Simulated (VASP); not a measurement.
Input of a VASP 6.6.1 run:

INCAR

```
ALGO = Normal
EDIFF = 1E-6
ENCUT = 700
GGA = PE
GGA_COMPAT = False
ISIF = 2
ISMEAR = -1
ISPIN = 2
LASPH = True
LCHARG = True
LELF = True
LMAXMIX = 4
LORBIT = 11
LREAL = False
LVHAR = True
LWAVE = False
MAGMOM = 3 0
NBANDS = 22
NELM = 200
PREC = Accurate
SIGMA = 0.05
```

Contents of KPOINTS:

```
k-points
0
Gamma
  11 11 11
```

POSCAR

```
FeO
1.0
    1.5376539018      0.8877648994      2.5489009368
   -1.5376539018      0.8877648994      2.5489009368
    0.0000000000     -1.7755297887      2.5489009368
Fe O
1 1
Direct
    0.0000000000      0.0000000000      0.0000000000
    0.5000000000      0.5000000000      0.5000000000
```

Potentials or basis: VASP PAW PBE potentials, release 64 (Fe_sv, O).

Command:

```bash
$ cat potpaw_PBE.64/Fe_sv/POTCAR potpaw_PBE.64/O/POTCAR > POTCAR
$ mpirun -np 1 vasp_std > vasp.out
```

Problem. Estimate the site moments.

Solution. Fe +3.48; O +0.29 μB.

Problem. Predict the net moment.

Solution. 4.00 μB per cell.

Stress tensor (GPa, compression positive):
```
-7.93  0.00  0.00
 0.00 -7.93  0.00
 0.00  0.00 -8.89
```

Caveat: the cell stands under tension; a cell with one magnetic atom can't hold antiferromagnetic order, which such compounds often take.

The PBE single point behind this (2 atoms in its input) took 9.7 min on one MPI rank of Intel Xeon Platinum 8375C (Ice Lake). The host was shared, so the time is rough.
